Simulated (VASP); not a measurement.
# VSn3O8 (Cmmm) in VASP: single point with PBEsol+U

Aim: the single point of VSn3O8 with PBEsol+U.

Everything below comes from runs of VASP 6.6.1. Logs are shortened: lines on timing, memory, paths and dates and some standing lists are left out, and cuts for length are marked.

## 1. The cell of the first run

It takes space group Cmmm (No. 65, orthorhombic). The conventional cell has a = 6.700 Å, b = 6.700 Å, c = 6.373 Å, α = 90.00°, β = 90.00°, γ = 90.00°. V (site symmetry mmm) has 6 O at 1.96 to 1.97 Å within 2.6 Å. Sn (site symmetry mmm) has 6 O at 2.06 to 2.10 Å within 2.7 Å. Sn (site symmetry mm2) has 6 O at 2.07 to 2.09 Å within 2.7 Å. Within 2.6 Å of O (site symmetry m2m) lie 1 V at 1.96 Å and 2 Sn at 2.09 Å. O (site symmetry m2m) has 3 Sn at 2.06 to 2.07 Å and 1 O at 2.58 Å within 2.7 Å. Within 2.6 Å of O (site symmetry m) lie 1 V at 1.97 Å and 2 Sn at 2.09 to 2.10 Å and 1 O at 2.52 Å.

## 2. Single point, PBEsol+U, collinear spin, ferromagnetic start

The input, INCAR:

```
SYSTEM = VSn3O8
PREC = Accurate
ENCUT = 520
EDIFF = 1E-6
ISMEAR = 0
SIGMA = 0.05
LREAL = .False.
LASPH = .True.
NELM = 150
ALGO = Normal
ISIF = 2
LWAVE = .False.
LCHARG = .False.
ISPIN = 2
MAGMOM = 0.9 0 0 0 0.02 0 -0.01 -0.01 0.02 0 -0.01 -0.01
LORBIT = 11
LMAXMIX = 4
LDAU = .True.
LDAUTYPE = 2
LDAUL = 2 -1 -1
LDAUU = 3 0 0
LDAUJ = 0 0 0
LDAUPRINT = 1
GGA = PS
NBANDS = 68
```

The input, KPOINTS:

```
regular mesh
0
Gamma
  4 4 3
  0 0 0
```

The input, POSCAR:

```
VSn3O8
1.0
    4.7373500000      0.0000000000      0.0000000000
    0.0000000000      4.7373500000      0.0000000000
    0.0000000000      0.0000000000      6.3728000000
V Sn O
1 3 8
Direct
    1.0000000000      0.0000000000      1.0000000000
    1.0000000000      0.0000000000      0.5000000000
    0.5000000000      0.5000000000      0.2450939399
    0.5000000000      0.5000000000      0.7549060601
    0.2922349315      0.2922349315      1.0000000000
    0.3075473415      0.3075473415      0.5000000000
    0.1883256379      0.8116743621      0.2370416750
    0.1883256379      0.8116743621      0.7629583250
    0.7077650685      0.7077650685      1.0000000000
    0.6924526585      0.6924526585      0.5000000000
    0.8116743621      0.1883256379      0.2370416750
    0.8116743621      0.1883256379      0.7629583250
```

Potentials or basis: VASP PAW PBE potentials, release 64 (V_sv, Sn_d, O).

The run is started by

```sh
$ cat potpaw_PBE.64/V_sv/POTCAR potpaw_PBE.64/Sn_d/POTCAR potpaw_PBE.64/O/POTCAR > POTCAR
$ mpirun -np 1 vasp_std > vasp.out
```

OUTCAR:

```text
SYSTEM = VSn3O8
   PREC = Accurate
   ENCUT = 520
   EDIFF = 1E-6
   ISMEAR = 0
   LREAL = .False.
   LASPH = .True.
   NELM = 150
   ISIF = 2
   ISPIN = 2
   LORBIT = 11
   GGA = PS

 ion  position               nearest neighbor table
   1  0.000  0.000  0.000-   5 1.96   9 1.96   8 1.97   7 1.97  11 1.97  12 1.97   2 3.19   2 3.19

   2  0.000  0.000  0.500-   6 2.06  10 2.06   8 2.10   7 2.10  11 2.10  12 2.10   1 3.19   1 3.19
                             4 3.72   3 3.72   3 3.72   4 3.72   3 3.72   4 3.72   3 3.72   4 3.72
   3  0.500  0.500  0.245-   6 2.07  10 2.07   7 2.09  11 2.09   5 2.09   9 2.09   4 3.12   4 3.25
                             2 3.72   2 3.72   2 3.72   2 3.72
   4  0.500  0.500  0.755-   6 2.07  10 2.07   8 2.09  12 2.09   5 2.09   9 2.09   3 3.12   3 3.25
                             2 3.72   2 3.72   2 3.72   2 3.72
   5  0.292  0.292  0.000-   1 1.96   3 2.09   4 2.09
   6  0.308  0.308  0.500-   2 2.06   3 2.07   4 2.07
   7  0.188  0.812  0.237-   1 1.97   3 2.09   2 2.10
   8  0.188  0.812  0.763-   1 1.97   4 2.09   2 2.10
   9  0.708  0.708  0.000-   1 1.96   3 2.09   4 2.09
  10  0.692  0.692  0.500-   2 2.06   3 2.07   4 2.07
  11  0.812  0.188  0.237-   1 1.97   3 2.09   2 2.10
  12  0.812  0.188  0.763-   1 1.97   4 2.09   2 2.10

  LATTYP: Found a simple tetragonal cell.
 ALAT       =     4.7373500000
 C/A-ratio  =     1.3452246509

  Lattice vectors:

 A1 = (   4.7373500000,   0.0000000000,   0.0000000000)
 A2 = (   0.0000000000,   4.7373500000,   0.0000000000)
 A3 = (   0.0000000000,   0.0000000000,   6.3728000000)

Analysis of symmetry for initial positions (statically):
=====================================================================
 Subroutine PRICEL returns:
 Original cell was already a primitive cell.

 Routine SETGRP: Setting up the symmetry group for a
 simple tetragonal supercell.

 Subroutine GETGRP returns: Found  8 space group operations
 (whereof  8 operations were pure point group operations)
 out of a pool of 16 trial point group operations.

The static configuration has the point symmetry D_2h.

Analysis of symmetry for dynamics (positions and initial velocities):
=====================================================================
 Subroutine PRICEL returns:
 Original cell was already a primitive cell.

 Routine SETGRP: Setting up the symmetry group for a
 simple tetragonal supercell.

 Subroutine GETGRP returns: Found  8 space group operations
 (whereof  8 operations were pure point group operations)
 out of a pool of 16 trial point group operations.

The dynamic configuration has the point symmetry D_2h.

Analysis of structural, dynamic, and magnetic symmetry:
=====================================================================
 Subroutine PRICEL returns:
 Original cell was already a primitive cell.

 Routine SETGRP: Setting up the symmetry group for a
 simple tetragonal supercell.

 Subroutine GETGRP returns: Found  8 space group operations
 (whereof  8 operations were pure point group operations)
 out of a pool of 16 trial point group operations.

The overall configuration has the point symmetry D_2h.

 Subroutine INISYM returns: Found  8 space group operations
 (whereof  8 operations are pure point group operations),
 and found     1 'primitive' translations

----------------------------------------------------------------------------------------

                                     Primitive cell

  volume of cell :     143.0215

  direct lattice vectors                    reciprocal lattice vectors
     4.737350000  0.000000000  0.000000000     0.211088478  0.000000000  0.000000000
[... 137 lines left out ...]
atom =   1  type =  1  l = 2

 onsite density matrix

spin component  1

  0.5198  0.0000  0.2755  0.0000 -0.0000
  0.0000  0.2332  0.0000 -0.0704  0.0000
  0.2755  0.0000  0.7233  0.0000 -0.0000
  0.0000 -0.0704  0.0000  0.2332  0.0000
 -0.0000  0.0000 -0.0000  0.0000  0.1683

spin component  2

  0.2087  0.0000 -0.1127  0.0000 -0.0000
  0.0000  0.1992  0.0000 -0.0761  0.0000
 -0.1127  0.0000  0.1289  0.0000 -0.0000
  0.0000 -0.0761  0.0000  0.1992  0.0000
 -0.0000  0.0000 -0.0000  0.0000  0.1270

 occupancies and eigenvectors

  o =  0.0492  v =  0.0000  0.0000  0.0000  0.0000  0.0000 -0.5772 -0.0000 -0.8166  0.0000 -0.0000      0.0000  0.0000  0.0000  0.0000  0.0000  0.0000  0.0000  0.0000  0.0000  0.0000
  o =  0.1232  v =  0.0000  0.0000  0.0000  0.0000  0.0000  0.0000 -0.7071  0.0000 -0.7071  0.0000      0.0000  0.0000  0.0000  0.0000  0.0000  0.0000  0.0000  0.0000  0.0000  0.0000
  o =  0.1270  v =  0.0000  0.0000  0.0000  0.0000  0.0000 -0.0000  0.0000 -0.0000  0.0000  1.0000      0.0000  0.0000  0.0000  0.0000  0.0000  0.0000  0.0000  0.0000  0.0000  0.0000
  o =  0.1628  v =  0.0000 -0.7071  0.0000 -0.7071  0.0000  0.0000  0.0000  0.0000  0.0000  0.0000      0.0000  0.0000  0.0000  0.0000  0.0000  0.0000  0.0000  0.0000  0.0000  0.0000
  o =  0.1683  v =  0.0000 -0.0000 -0.0000  0.0000 -1.0000  0.0000  0.0000  0.0000  0.0000  0.0000      0.0000  0.0000  0.0000  0.0000  0.0000  0.0000  0.0000  0.0000  0.0000  0.0000
  o =  0.2753  v =  0.0000  0.0000  0.0000  0.0000  0.0000  0.0000  0.7071  0.0000 -0.7071 -0.0000      0.0000  0.0000  0.0000  0.0000  0.0000  0.0000  0.0000  0.0000  0.0000  0.0000
  o =  0.2883  v =  0.0000  0.0000  0.0000  0.0000  0.0000 -0.8166 -0.0000  0.5772  0.0000 -0.0000      0.0000  0.0000  0.0000  0.0000  0.0000  0.0000  0.0000  0.0000  0.0000  0.0000
  o =  0.3037  v =  0.0000  0.7071  0.0000 -0.7071 -0.0000  0.0000  0.0000  0.0000  0.0000  0.0000      0.0000  0.0000  0.0000  0.0000  0.0000  0.0000  0.0000  0.0000  0.0000  0.0000
  o =  0.3278  v = -0.8205 -0.0000  0.5716  0.0000 -0.0000  0.0000  0.0000  0.0000  0.0000  0.0000      0.0000  0.0000  0.0000  0.0000  0.0000  0.0000  0.0000  0.0000  0.0000  0.0000
  o =  0.9152  v = -0.5716  0.0000 -0.8205  0.0000  0.0000  0.0000  0.0000  0.0000  0.0000  0.0000      0.0000  0.0000  0.0000  0.0000  0.0000  0.0000  0.0000  0.0000  0.0000  0.0000

 number of electron     102.9999992 magnetization       1.0001268

 Free energy of the ion-electron system (eV)
  ---------------------------------------------------
  ext. energy  EPLUGINS =         0.00000000
  ---------------------------------------------------
  free energy    TOTEN  =       -84.01948967 eV

  energy without entropy =      -84.01948967  energy(sigma->0) =      -84.01948967

 E-fermi :   5.5871     XC(G=0): -11.4197

 val. band max:        5.3673294367   @ k =   0.0000   0.0000   0.0000
 cond. band min:       7.1724975602   @ k =   0.0000   0.0000   0.0000
 fundamental gap:      1.8051681236
 Fermi energy:         5.5871335051

 spin component 1

 k-point     1 :       0.0000    0.0000    0.0000
  band No.  band energies     occupation
      1     -59.7292      1.00000
      2     -33.8524      1.00000
      3     -33.5525      1.00000
      4     -33.4331      1.00000
      5     -15.5871      1.00000
      6     -15.5261      1.00000
[... 913 lines left out ...]
     62      14.2506      0.00000
     63      14.4155      0.00000
 Fermi energy:         5.5871335051

 spin component 2

 k-point     1 :       0.0000    0.0000    0.0000
  band No.  band energies     occupation
      1     -58.6836      1.00000
      2     -33.3476      1.00000
      3     -32.3263      1.00000
      4     -32.0602      1.00000
      5     -15.5836      1.00000
      6     -15.5268      1.00000
[... 913 lines left out ...]
     62      14.2535      0.00000
     63      14.4228      0.00000
 [bands above 63 left out]

------------------------ aborting loop because EDIFF is reached ----------------------------------------

  FORCE on cell =-STRESS in cart. coord.  units (eV):
  Direction    XX          YY          ZZ          XY          YZ          ZX
  --------------------------------------------------------------------------------------
  -------------------------------------------------------------------------------------
  Total       -4.1447821     -4.1447821     -4.1047894     -0.0394936      0.0000000      0.0000000
  in kB      -46.4313225    -46.4313225    -45.9833095     -0.4424217      0.0000000      0.0000000
  external PRESSURE =     -46.2819848 kB  Pullay stress =       0.0000000 kB

 VOLUME and BASIS-vectors are now :
 -----------------------------------------------------------------------------
  energy-cutoff  :      520.00
  volume of cell :      143.02
      direct lattice vectors                 reciprocal lattice vectors
     4.737350000  0.000000000  0.000000000     0.211088478  0.000000000  0.000000000
     0.000000000  4.737350000  0.000000000     0.000000000  0.211088478  0.000000000
     0.000000000  0.000000000  6.372800000     0.000000000  0.000000000  0.156916897

 POSITION                                       TOTAL-FORCE (eV/Angst)
 -----------------------------------------------------------------------------------
      0.00000      0.00000      0.00000         0.000000     -0.000000      0.000000
      0.00000      0.00000      3.18640         0.000000     -0.000000      0.000000
      2.36868      2.36868      1.56193         0.000000     -0.000000      0.019640
      2.36868      2.36868      4.81087         0.000000     -0.000000     -0.019640
      1.38442      1.38442      0.00000         0.098547      0.098547      0.000000
      1.45696      1.45696      3.18640        -0.024930     -0.024930      0.000000
      0.89216      3.84519      1.51062         0.056756     -0.056756      0.051353
      0.89216      3.84519      4.86218         0.056756     -0.056756     -0.051353
      3.35293      3.35293      0.00000        -0.098547     -0.098547      0.000000
      3.28039      3.28039      3.18640         0.024930      0.024930      0.000000
      3.84519      0.89216      1.51062        -0.056756      0.056756      0.051353
      3.84519      0.89216      4.86218        -0.056756      0.056756     -0.051353
 -----------------------------------------------------------------------------------
    total drift:                                0.000000      0.000000      0.000000

  FREE ENERGIE OF THE ION-ELECTRON SYSTEM (eV)
  ---------------------------------------------------
  free  energy   TOTEN  =       -84.0194896656 eV

  energy  without entropy=      -84.0194896656  energy(sigma->0) =      -84.01948967

 total charge

# of ion       s       p       d       tot
------------------------------------------
    1        2.274   6.313   2.711  11.298
    2        0.899   1.047  10.344  12.290
    3        0.893   1.059  10.344  12.296
    4        0.893   1.059  10.344  12.296
    5        1.559   3.458   0.000   5.017
    6        1.557   3.477   0.000   5.034
    7        1.558   3.456   0.000   5.014
    8        1.558   3.456   0.000   5.014
    9        1.559   3.458   0.000   5.017
   10        1.557   3.477   0.000   5.034
   11        1.558   3.456   0.000   5.014
   12        1.558   3.456   0.000   5.014
--------------------------------------------------
tot         17.424  37.171  33.743  88.338

 magnetization (x)

# of ion       s       p       d       tot
------------------------------------------
    1        0.010   0.010   1.012   1.032
    2        0.017   0.008   0.001   0.026
    3        0.005   0.003   0.000   0.008
    4        0.005   0.003   0.000   0.008
    5       -0.001  -0.021   0.000  -0.022
    6        0.001   0.005   0.000   0.006
    7       -0.001  -0.019   0.000  -0.020
    8       -0.001  -0.019   0.000  -0.020
    9       -0.001  -0.021   0.000  -0.022
   10        0.001   0.005   0.000   0.006
   11       -0.001  -0.019   0.000  -0.020
   12       -0.001  -0.019   0.000  -0.020
--------------------------------------------------
tot          0.033  -0.085   1.013   0.962
```

It took 8 min on 1 thread of Intel Xeon 8481C, shared host; peak memory 0.4 GiB.

Results:

```
Free energy                                           : -84.0195 eV
Pressure                                              : -4.6 GPa
Largest force                                         : 0.139 eV/Å
Band gap on the k mesh                                : 1.81 eV
Net moment                                            : 1.00 μB per cell
Site moments                                          : V +1.03; Sn +0.03, +0.01 (each value once); O -0.02, +0.01 (each value once) μB
Valence electrons inside the program's atomic spheres : V 11.30; Sn 12.29, 12.30 (each value once); O 5.02, 5.03, 5.01 (each value once)
```

Forces on the atoms (eV/Å):
```
V    0.000  0.000  0.000
Sn   0.000  0.000  0.000
Sn   0.000  0.000  0.020
Sn   0.000  0.000 -0.020
O    0.099  0.099  0.000
O   -0.025 -0.025  0.000
O    0.057 -0.057  0.051
O    0.057 -0.057 -0.051
O   -0.099 -0.099  0.000
O    0.025  0.025  0.000
O   -0.057  0.057  0.051
O   -0.057  0.057 -0.051
```

Levels at points of the mesh, in eV from the valence-band top:
Spin up:
```
           k point  band 49  band 50  band 51  band 52  band 53  band 54  band 55  band 56
(0.00, 0.00, 0.00)    -0.73    -0.69    -0.40     0.00     1.81     2.26     2.35     3.51
(0.50, 0.00, 0.00)    -0.77    -0.73    -0.61    -0.09     2.04     2.12     4.13     4.16
(0.50, 0.50, 0.00)    -0.88    -0.77    -0.76    -0.76     2.02     2.36     2.40     4.49
```
Spin down:
```
           k point  band 49  band 50  band 51  band 52  band 53  band 54
(0.00, 0.00, 0.00)    -0.76    -0.71    -0.04     1.83     2.98     3.04
(0.50, 0.00, 0.00)    -0.75    -0.65    -0.64     2.71     2.78     3.32
(0.50, 0.50, 0.00)    -0.90    -0.82    -0.80     2.54     2.73     2.89
```

Eigenvalues of the final occupation matrices:
```
    site  spin  trace               eigenvalues
site 1 d     1   1.88  0.16 0.17 0.30 0.33 0.92
site 1 d     2   0.86  0.05 0.12 0.13 0.28 0.29
```

Caveat: the cell stands under tension; the PAW data sets were made with another functional, which shifts forces and pressure a little; spin-orbit coupling is left out, which moves the levels of the heavy elements. A k mesh can miss the band edges.
